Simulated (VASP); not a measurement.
LaLuAs2: single point with PBE

The system is LaLuAs2.

```xyz
16
Lattice="8.4532 0.0000 0.0000 0.0000 8.4532 0.0000 0.0000 0.0000 5.9568" Properties=species:S:1:pos:R:3 pbc="T T T"
La   -0.0479   -0.0749    0.0379
La    0.0482    4.2214    0.0177
La    4.0679   -0.0818   -0.0043
La    4.2927    4.2961   -0.0158
As   -0.1800    0.0264    2.9422
As    2.1855    2.0720    0.0788
As   -0.0804    4.1351    3.0927
As    2.0694    6.3469   -0.0154
As    4.1269   -0.0840    3.0661
As    6.2964    2.2529    0.0019
As    4.1894    4.3442    3.0625
As    6.3366    6.4349   -0.0462
Lu    2.1062    2.1214    2.9215
Lu    2.1487    6.3344    2.9588
Lu    6.4214    2.2060    2.9908
Lu    6.3770    6.2966    3.0028
```

| Property | Result |
| --- | --- |
| Program | VASP 6.6.1 |
| Task | single point |
| Functional | PBE |
| Potentials or basis | VASP PAW PBE potentials, release 64 (La, As, Lu) |
| Cutoff | 520 eV |
| k mesh | 2 × 2 × 2 |
| Occupations | fermi-dirac, width 0.086 eV |
| Spin | no spin polarisation |

- Pressure: 1.0 GPa
- Largest force: 1.620 eV/Å
- Band gap on the k mesh: 0.07 eV

Forces in eV/Å, atoms in the order of the input:
```
La   0.152  0.865 -0.436
La  -0.178 -0.137  0.456
La   1.307  0.855  0.432
La  -0.470 -0.540  0.625
As   0.307  0.072  0.479
As  -0.444  0.538 -0.241
As   0.473  0.391 -0.776
As  -0.241 -0.249  0.099
As   0.054  0.192 -0.697
As   0.135 -0.826  0.102
As  -0.184 -0.341 -0.807
As   0.060 -0.573  0.316
Lu   0.051 -0.098  0.402
Lu  -0.170 -0.007  0.140
Lu  -0.559 -0.440  0.027
Lu  -0.293  0.297 -0.119
```

Stress tensor (GPa, compression positive):
```
1.03 0.48 0.02
0.48 1.06 0.10
0.02 0.10 0.99
```

Levels at points of the mesh, in eV from the valence-band top:
```csv
k point,band 89,band 90,band 91,band 92,band 93,band 94,band 95,band 96
"(0.00, 0.00, 0.00)",-0.38,-0.34,-0.21,0.00,0.07,0.16,0.26,1.47
"(0.50, 0.00, 0.00)",-0.98,-0.88,-0.68,-0.54,0.79,0.86,1.00,1.07
"(0.00, 0.50, 0.00)",-0.94,-0.88,-0.69,-0.53,0.71,0.87,1.02,1.08
"(0.50, 0.50, 0.00)",-0.48,-0.46,-0.44,-0.36,0.31,0.35,0.40,0.54
"(0.00, 0.00, 0.50)",-0.88,-0.82,-0.52,-0.44,0.34,0.57,1.98,1.99
"(0.50, 0.00, 0.50)",-1.49,-1.43,-1.35,-1.29,1.41,1.56,1.57,1.72
"(0.00, 0.50, 0.50)",-1.51,-1.43,-1.25,-1.22,1.38,1.48,1.65,1.71
"(0.50, 0.50, 0.50)",-1.30,-1.23,-1.15,-1.14,2.10,2.18,2.20,2.24
```

Wall time 14 min on 1 thread of Intel(R) Xeon(R) Platinum 8488C (Sapphire Rapids), with other jobs on the host, peak memory 0.6 GiB.

Caveat: the k points lie up to 0.53 Å⁻¹ apart; the atoms stand as in a frame of molecular dynamics; semilocal functionals underestimate gaps, and a narrow one can read as zero; spin-orbit coupling is left out, which moves the levels of the heavy elements; forces of over 1 eV/Å act on the atoms, so gaps and moduli don't describe the material at rest. A k mesh can miss the band edges.
